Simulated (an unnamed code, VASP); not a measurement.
## Two plane-wave programs on GaP

Contents of INCAR:

```
SYSTEM = GaP
PREC     = Accurate       ! precision mode
ENCUT    = 400            ! plane-wave cutoff, eV
EDIFF    = 1E-6           ! SCF threshold, eV
ISMEAR   = 0              ! smearing method
SIGMA    = 0.05           ! smearing width, eV
LREAL    = .FALSE.        ! projectors in reciprocal space
LASPH    = .TRUE.         ! aspherical terms in the spheres
NELM     = 120            ! most SCF steps
ALGO     = Normal         ! electronic algorithm
ISIF     = 2              ! what is computed and relaxed
LWAVE    = .FALSE.        ! write WAVECAR
LCHARG   = .FALSE.        ! write CHGCAR
LDIPOL   = .TRUE.       
IDIPOL   = 3            
DIPOL    = 0.5 0.5 0.409
GGA      = PE             ! functional
IVDW     = 12             ! dispersion correction
NBANDS   = 26             ! bands
GGA_COMPAT= .FALSE.      
NELMDL   = -8
```

The input KPOINTS:

```
Automatic mesh
0
G
  9 9 1
  0 0 0
```

Contents of POSCAR:

```
GaP
1.0
    3.8810979877      0.0000000000      0.0000000000
   -1.9405489939      3.3611294519      0.0000000000
    0.0000000000      0.0000000000     18.2908083458
Ga P
2 2
Direct
    0.3333333333      0.6666666667      0.2676428554
    0.6666666667      0.3333333333      0.5713694085
    0.6666666667      0.3333333333      0.2460252119
    0.3333333333      0.6666666667      0.5497517651
```

Input for the unnamed code:

```yaml
crystal:
  lattice:
    - [3.8810979877, 0.0, 0.0]
    - [-1.9405489939, 3.3611294519, 0.0]
    - [0.0, 0.0, 18.2908083458]
  atoms:
    - { symbol: Ga, position: [0.3333333333, 0.6666666667, 0.2676428554] }
    - { symbol: P, position: [0.6666666667, 0.3333333333, 0.2460252119] }
    - { symbol: Ga, position: [0.6666666667, 0.3333333333, 0.5713694085] }
    - { symbol: P, position: [0.3333333333, 0.6666666667, 0.5497517651] }
basis:
  ecutwfc: 420
kpoints:
  mp_grid: { grid: [9, 9, 1] }
hamiltonian:
  xc: pbe
  dispersion: d3bj
scf:
  occupations: { method: gaussian, width: 0.05 }
output:
  forces: true
  eigenvalues: true
efield:
  axis: 3
  dipole_correction: true
  ramp_width: 0.04
```

Alike in both runs: task single point; functional PBE; dispersion D3(BJ); k mesh 9 × 9 × 1; occupations gaussian, width 0.05 eV; no spin polarisation.

|  | VASP | unnamed code |
| --- | --- | --- |
| version | VASP 6.6.1 | unnamed code |
| potentials or method | VASP PAW PBE potentials, release 64 (Ga_d, P), cutoff 400 eV | scalar-relativistic, plane waves, PAW |
| valence electrons in the cell | 36 | 36 |

The unnamed code gave:

* gap on the k mesh at the Fermi level (eV): 0.94
* least direct gap on the mesh (eV): 1.37
* rms of the force components (eV/Å): 0.017

Problem. What did VASP give for the same quantities?

Solution. gap on the k mesh at the Fermi level (eV): 0.96; least direct gap on the mesh (eV): 1.38; rms of the force components (eV/Å): 0.017.

Cost of the runs:

- unnamed code: 7.2 s of wall time on 1 thread of an Arm Neoverse V2, started by `dft run input.yaml --threads 1 --pin off --max-ram 3072MiB --backend cpu --events-out ev --progress --plain --runs-dir out`.

Each run was timed once on a host shared with other jobs, which can slow it. A run may also have computed things that aren't shown. The unnamed code was a development build. These times show the scale of the cost.
